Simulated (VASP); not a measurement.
HfH3, 4 atoms in the cell. Symmetry: C2/m, No. 12, monoclinic system. Conventional cell: a = 4.296 Å, b = 4.339 Å, c = 3.693 Å, α = 90.00°, β = 124.76°, γ = 90.00°. Within 2.8 Å of Hf (site symmetry 2/m) lie 12 H at 2.14 to 2.17 Å. H (site symmetry 2) has 4 Hf at 2.14 to 2.16 Å and 8 H at 2.14 to 2.17 Å within 2.8 Å. H (site symmetry 2/m) has 8 H at 2.14 to 2.16 Å and 4 Hf at 2.15 to 2.17 Å within 2.8 Å. 

```yaml
Program: VASP 6.6.1
Task: single point
Functional: PBEsol
Potentials_or_basis: VASP PAW PBE potentials, release 64 (Hf_pv, H)
Cutoff: 520 eV
k_mesh: 16 × 16 × 16
Occupations: fermi-dirac, width 0.15 eV
Spin: no spin polarisation
Dipole_correction: no
Further_INCAR_settings: ALGO = Normal; EDIFF = 1e-06; NBANDS = 14
```

Potentials or basis: VASP PAW PBE potentials, release 64 (Hf_pv, H).

Launch:

```console
$ cat potpaw_PBE.64/Hf_pv/POTCAR potpaw_PBE.64/H/POTCAR > POTCAR
$ mpirun -np 1 vasp_std > vasp.out
```

Hardware: 1 thread of AMD EPYC 9R45 96-Core Processor (Zen 5), with other jobs on the host.

**Question.** How long does it take, and how much memory?

**Answer.** Wall time 4.4 min on 1 thread of AMD EPYC 9R45 96-Core Processor (Zen 5) (shared host), peak memory 0.49 GiB. Counts: scf iterations 13, k points 1098.
